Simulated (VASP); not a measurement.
# Cd2HgTe3 (P3m1) in VASP: notebook

Runs on Cd2HgTe3. Level: PBE. Tasks: single point.

Everything below comes from runs of VASP 6.6.1. Logs are shortened: lines on timing, memory, paths and dates and some standing lists are left out, and cuts for length are marked.

### Step 1. The cell of the first run

The structure is trigonal, space group P3m1 (No. 156). Conventional cell: a = 4.691 Å, b = 4.691 Å, c = 11.474 Å, α = 90.00°, β = 90.00°, γ = 120.00°. Cd (site symmetry 3m) has 4 Te at 2.87 Å within 3.8 Å. Cd (site symmetry 3m) has 4 Te at 2.87 Å within 3.8 Å. Within 3.8 Å of Hg (site symmetry 3m) lie 4 Te at 2.87 to 2.88 Å. Te (site symmetry 3m) has 1 Cd at 2.87 Å and 3 Hg at 2.87 Å within 3.8 Å. Te (site symmetry 3m) has 3 Cd at 2.87 Å and 1 Hg at 2.88 Å within 3.8 Å. Within 3.8 Å of Te (site symmetry 3m) lie 4 Cd at 2.87 Å.

### Step 2. Single point, PBE

Input file INCAR:

```
SYSTEM = Cd2HgTe3
ALGO = Normal ; EDIFF = 1E-6
ENCUT = 500 ; GGA = PE
GGA_COMPAT = .False. ; ISIF = 2
ISMEAR = -1 ; LASPH = .True.
LCHARG = .True. ; LELF = .True.
LREAL = .False. ; LVHAR = .True.
LWAVE = .False. ; NBANDS = 36
NELM = 120 ; PREC = Accurate
SIGMA = 0.15
```

Input file KPOINTS:

```
k-points
0
Gamma
  12 12 4
  0 0 0
```

Input file POSCAR:

```
Cd2HgTe3
1.0
    4.6905746021      0.0000000000      0.0000000000
   -2.3452873010      4.0621567638      0.0000000000
    0.0000000000      0.0000000000     11.4735159757
Cd Hg Te
2 1 3
Direct
    0.0000000000      0.0000000000      0.0005440980
    0.6666666667      0.3333333333      0.3333694205
    0.3333333333      0.6666666667      0.6667297729
    0.0000000000      0.0000000000      0.7506537272
    0.3333333333      0.6666666667      0.4156462205
    0.6666666667      0.3333333333      0.0830577609
```

Potentials or basis: VASP PAW PBE potentials, release 64 (Cd, Hg, Te).

On the command line:

```console
$ cat potpaw_PBE.64/Cd/POTCAR potpaw_PBE.64/Hg/POTCAR potpaw_PBE.64/Te/POTCAR > POTCAR
$ mpirun -np 1 vasp_std > vasp.out
```

OUTCAR:

```text
SYSTEM = Cd2HgTe3
   EDIFF = 1E-6
   ENCUT = 500
   GGA = PE
   ISIF = 2
   ISMEAR = -1
   LASPH = .True.
   LREAL = .False.
   NELM = 120
   PREC = Accurate

 ion  position               nearest neighbor table
   1  0.000  0.000  0.001-   4 2.87   6 2.87   6 2.87   6 2.87
   2  0.667  0.333  0.333-   5 2.87   5 2.87   5 2.87   6 2.87
   3  0.333  0.667  0.667-   4 2.87   4 2.87   4 2.87   5 2.88
   4  0.000  0.000  0.751-   1 2.87   3 2.87   3 2.87   3 2.87
   5  0.333  0.667  0.416-   2 2.87   2 2.87   2 2.87   3 2.88
   6  0.667  0.333  0.083-   1 2.87   1 2.87   1 2.87   2 2.87

  LATTYP: Found a hexagonal cell.
 ALAT       =     4.6905746021
 C/A-ratio  =     2.4460789880

  Lattice vectors:

 A1 = (   4.6905746021,   0.0000000000,   0.0000000000)
 A2 = (  -2.3452873010,   4.0621567638,   0.0000000000)
 A3 = (   0.0000000000,   0.0000000000,  11.4735159757)

Analysis of symmetry for initial positions (statically):
=====================================================================
 Subroutine PRICEL returns:
 Original cell was already a primitive cell.

 Routine SETGRP: Setting up the symmetry group for a
 hexagonal supercell.

 Subroutine GETGRP returns: Found  6 space group operations
 (whereof  6 operations were pure point group operations)
 out of a pool of 24 trial point group operations.

The static configuration has the point symmetry C_3v.

Analysis of symmetry for dynamics (positions and initial velocities):
=====================================================================
 Subroutine PRICEL returns:
 Original cell was already a primitive cell.

 Routine SETGRP: Setting up the symmetry group for a
 hexagonal supercell.

 Subroutine GETGRP returns: Found  6 space group operations
 (whereof  6 operations were pure point group operations)
 out of a pool of 24 trial point group operations.

The dynamic configuration has the point symmetry C_3v.

 Subroutine INISYM returns: Found  6 space group operations
 (whereof  6 operations are pure point group operations),
 and found     1 'primitive' translations

----------------------------------------------------------------------------------------

                                     Primitive cell

  volume of cell :     218.6146

  direct lattice vectors                    reciprocal lattice vectors
     4.690574602  0.000000000  0.000000000     0.213193496  0.123087323  0.000000000
    -2.345287301  4.062156764  0.000000000     0.000000000  0.246174645  0.000000000
     0.000000000  0.000000000 11.473515976     0.000000000  0.000000000  0.087157241

  length of vectors
     4.690574602  4.690574602 11.473515976     0.246174645  0.246174645  0.087157241

  position of ions in fractional coordinates (direct lattice)
     0.000000000  0.000000000  0.000544098
     0.666666667  0.333333333  0.333369420
     0.333333333  0.666666667  0.666729773
     0.000000000  0.000000000  0.750653727
     0.333333333  0.666666667  0.415646221
     0.666666667  0.333333333  0.083057761

  ion indices of the primitive-cell ions
   primitive index   ion index
                 1           1
                 2           2
                 3           3
                 4           4
                 5           5
                 6           6

----------------------------------------------------------------------------------------

 KPOINTS: k-points

Automatic generation of k-mesh.
 Grid dimensions read from file:
 generate k-points for:   12   12    4

 Generating k-lattice:

  Cartesian coordinates                     Fractional coordinates (reciprocal lattice)
     0.017766125  0.010257277  0.000000000     0.083333333  0.000000000  0.000000000
     0.000000000  0.020514554  0.000000000     0.000000000  0.083333333  0.000000000
     0.000000000  0.000000000  0.021789310     0.000000000  0.000000000  0.250000000

  Length of vectors
     0.020514554  0.020514554  0.021789310

  Shift w.r.t. Gamma in fractional coordinates (k-lattice)
     0.000000000  0.000000000  0.000000000

 Subroutine IBZKPT returns following result:
 ===========================================

 Found     69 irreducible k-points:

 Following reciprocal coordinates:
            Coordinates               Weight
  0.000000  0.000000  0.000000      1.000000
  0.083333 -0.000000  0.000000      6.000000
  0.166667  0.000000  0.000000      6.000000
  0.250000 -0.000000  0.000000      6.000000
  0.333333  0.000000  0.000000      6.000000
  0.416667 -0.000000  0.000000      6.000000
[... 16 lines left out ...]
  0.166667  0.000000  0.250000      6.000000
  0.000000  0.166667  0.250000      6.000000
 [... further k-points ...]
   k-points           NKPTS =     69   k-points in BZ     NKDIM =     69   number of bands    NBANDS=     36
   number of dos      NEDOS =    301   number of ions     NIONS =      6
   total plane-waves  NPLWV = 108864
   dimension x,y,z NGX =    36 NGY =   36 NGZ =   84
   dimension x,y,z NGXF=    72 NGYF=   72 NGZF=  168
   ions per type =               2   1   3
   NGX,Y,Z   is equivalent  to a cutoff of  12.76, 12.76, 12.17 a.u.
   NGXF,Y,Z  is equivalent  to a cutoff of  25.52, 25.52, 24.34 a.u.
 SYSTEM =  Cd2HgTe3
   PREC   = accura    normal or accurate (medium, high low for compatibility)
   ISTART =      0    job   : 0-new  1-cont  2-samecut
   ICHARG =      2    charge: 1-file 2-atom 10-const
   ISPIN  =      1    spin polarized calculation?
   LNONCOLLINEAR =      F non collinear calculations
   LSORBIT =      F    spin-orbit coupling
   LASPH  =      T    aspherical Exc in radial PAW
   ENCUT  =  500.0 eV  36.75 Ry    6.06 a.u.   8.55  8.55 20.92*2*pi/ulx,y,z
   NELM   =    120;   NELMIN=  2; NELMDL= -5     # of ELM steps
   EDIFF  = 0.1E-05   stopping-criterion for ELM
   LREAL  =      F    real-space projection
   EDIFFG = 0.1E-04   stopping-criterion for IOM
   NSW    =      0    number of steps for IOM
   IBRION =     -1    ionic relax: 0-MD 1-quasi-New 2-CG
   NFREE  =      0    steps in history (QN), initial steepest desc. (CG)
   ISIF   =      2    stress and relaxation
   ISYM   =      2    0-nonsym 1-usesym 2-fastsym
   POTIM  = 0.5000    time-step for ionic-motion
   TEBEG  =    0.0;   TEEND  =   0.0 temperature during run
   PSTRESS=    0.0 pullay stress
   NELECT =      54.0000    total number of electrons
   NUPDOWN=      -1.0000    fix difference up-down
   EMIN   =  10.00;   EMAX   =-10.00  energy-range for DOS
   EFERMI =   0.00;   METHOD = LEGACY
   ISMEAR =    -1;   SIGMA  =   0.15  broadening in eV -4-tet -1-fermi 0-gaus
   EFERMI_NEDOS =   21; number of points for ismear=-14 and -15
   IALGO  =     38    algorithm
   IMIX   =      4    mixing-type and parameters
     AMIX     =   0.40;   BMIX     =  1.00
     AMIX_MAG =   1.60;   BMIX_MAG =  1.00
  volume/ion in A,a.u.               =      36.44       245.88
  Fermi-wavevector in a.u.,A,eV,Ry     =   1.027179  1.941088 14.355475  1.055098
  Thomas-Fermi vector in A             =   2.161111
   LORBIT       =      0    0 simple, 1 ext, 2 COOP (PROOUT), +10 PAW based schemes
   GGA     = PE    functional components
   LHFCALC =     F    Hartree Fock is set to
   AEXX    =    0.0000 exact exchange contribution
   IVDW    =     0    specifies the selected vdW correction
   LEPSILON=     F    determine dielectric tensor
   LRPA    =     F    only Hartree local field effects (RPA)
 non-spin polarized calculation
  energy-cutoff  :      500.00
  volume of cell :      218.61
 maximum number of plane-waves:      5592
 NGX is ok and might be reduce to    36

 number of electron      53.9999982 magnetization

 Free energy of the ion-electron system (eV)
  ---------------------------------------------------
  ext. energy  EPLUGINS =         0.00000000
  ---------------------------------------------------
  free energy    TOTEN  =       -13.26795461 eV

  energy without entropy =      -13.25638670  energy(sigma->0) =      -13.26217066

 E-fermi :   2.4126     XC(G=0):  -8.3237

 val. band max:        1.9746129381   @ k =   0.0000   0.0000   0.0000
 cond. band min:       2.6160456676   @ k =   0.0000   0.0000   0.2500
 fundamental gap:      0.6414327294
 Fermi energy:         2.4125708852

 k-point     1 :       0.0000    0.0000    0.0000
  band No.  band energies     occupation
      1      -9.1153      2.00000
      2      -8.8182      2.00000
      3      -8.7550      2.00000
      4      -6.2480      2.00000
      5      -6.2480      2.00000
      6      -6.2191      2.00000
[... 28 lines left out ...]
     35       7.0351      0.00000
     36       7.1845      0.00000

 k-point     2 :       0.0833   -0.0000    0.0000
  band No.  band energies     occupation
      1      -9.0920      2.00000
      2      -8.8035      2.00000
      3      -8.7431      2.00000
      4      -6.2435      2.00000
      5      -6.2370      2.00000
      6      -6.2155      2.00000
[... 28 lines left out ...]
     35       7.0525      0.00000
     36       7.1018      0.00000

 k-point     3 :       0.1667    0.0000    0.0000
  band No.  band energies     occupation
      1      -9.0263      2.00000
      2      -8.7637      2.00000
      3      -8.7109      2.00000
      4      -6.2313      2.00000
      5      -6.2083      2.00000
      6      -6.2046      2.00000
[... 28 lines left out ...]
     35       6.9331      0.00000
     36       7.3578      0.00000

 k-point     4 :       0.2500   -0.0000    0.0000
  band No.  band energies     occupation
      1      -8.9320      2.00000
      2      -8.7113      2.00000
      3      -8.6678      2.00000
      4      -6.2155      2.00000
      5      -6.1971      2.00000
      6      -6.1806      2.00000
[... 28 lines left out ...]
     35       7.2680      0.00000
     36       7.4438      0.00000

 k-point     5 :       0.3333    0.0000    0.0000
  band No.  band energies     occupation
      1      -8.8294      2.00000
      2      -8.6660      2.00000
      3      -8.6243      2.00000
      4      -6.2012      2.00000
      5      -6.1885      2.00000
      6      -6.1628      2.00000
[... 655 lines left out ...]
 k-point    22 :       0.0000    0.0833    0.2500
  band No.  band energies     occupation
      1      -9.0748      2.00000
      2      -8.8619      2.00000
      3      -8.7025      2.00000
      4      -6.2432      2.00000
      5      -6.2368      2.00000
      6      -6.2159      2.00000
[... 28 lines left out ...]
     35       6.8771      0.00000
     36       6.9614      0.00000

 k-point    23 :       0.1667    0.0000    0.2500
  band No.  band energies     occupation
      1      -9.0113      2.00000
      2      -8.8151      2.00000
      3      -8.6750      2.00000
      4      -6.2313      2.00000
      5      -6.2070      2.00000
      6      -6.2050      2.00000
[... 28 lines left out ...]
     35       6.9498      0.00000
     36       7.5324      0.00000

 k-point    24 :       0.0000    0.1667    0.2500
  band No.  band energies     occupation
      1      -9.0098      2.00000
      2      -8.8188      2.00000
      3      -8.6728      2.00000
      4      -6.2309      2.00000
      5      -6.2097      2.00000
      6      -6.2045      2.00000
[... 28 lines left out ...]
     35       7.2322      0.00000
     36       7.2409      0.00000

 [... further k-points ...]

------------------------ aborting loop because EDIFF is reached ----------------------------------------

  FORCE on cell =-STRESS in cart. coord.  units (eV):
  Direction    XX          YY          ZZ          XY          YZ          ZX
  --------------------------------------------------------------------------------------
  -------------------------------------------------------------------------------------
  Total        0.1143348      0.1143348      0.1147102      0.0000000      0.0000000      0.0000000
  in kB        0.8379338      0.8379338      0.8406853      0.0000000      0.0000000      0.0000000
  external PRESSURE =       0.8388510 kB  Pullay stress =       0.0000000 kB

 VOLUME and BASIS-vectors are now :
 -----------------------------------------------------------------------------
  energy-cutoff  :      500.00
  volume of cell :      218.61
      direct lattice vectors                 reciprocal lattice vectors
     4.690574602  0.000000000  0.000000000     0.213193496  0.123087323  0.000000000
    -2.345287301  4.062156764  0.000000000     0.000000000  0.246174645  0.000000000
     0.000000000  0.000000000 11.473515976     0.000000000  0.000000000  0.087157241

 POSITION                                       TOTAL-FORCE (eV/Angst)
 -----------------------------------------------------------------------------------
      0.00000      0.00000      0.00624         0.000000      0.000000      0.000260
      2.34529      1.35405      3.82492        -0.000000     -0.000000      0.000096
     -0.00000      2.70810      7.64973         0.000000     -0.000000     -0.000017
      0.00000      0.00000      8.61264        -0.000000      0.000000     -0.003067
     -0.00000      2.70810      4.76892         0.000000     -0.000000      0.002951
      2.34529      1.35405      0.95296        -0.000000      0.000000     -0.000223
 -----------------------------------------------------------------------------------
    total drift:                               -0.000000      0.000000      0.000442

  FREE ENERGIE OF THE ION-ELECTRON SYSTEM (eV)
  ---------------------------------------------------
  free  energy   TOTEN  =       -13.2679546134 eV

  energy  without entropy=      -13.2563867025  energy(sigma->0) =      -13.26217066
```

Wall time 13 min (1 thread of Oxide Virtual Turin-like, shared host); peak memory 0.62 GiB.

Results:

```
Free energy            : -13.2680 eV
Pressure               : 0.1 GPa
Largest force          : 0.003 eV/Å
Band gap on the k mesh : zero (filled and empty bands touch)
```

Forces on the atoms (eV/Å):
```
Cd   0.000  0.000  0.000
Cd   0.000  0.000  0.000
Hg   0.000  0.000  0.000
Te   0.000  0.000 -0.003
Te   0.000  0.000  0.003
Te   0.000  0.000  0.000
```

Caveat: semilocal functionals underestimate gaps, and a narrow one can read as zero; spin-orbit coupling is left out, which moves the levels of the heavy elements.

(Part 1 of 2 ends here.)

The gap in the log of VASP goes by the Fermi energy; the results here count the filled bands.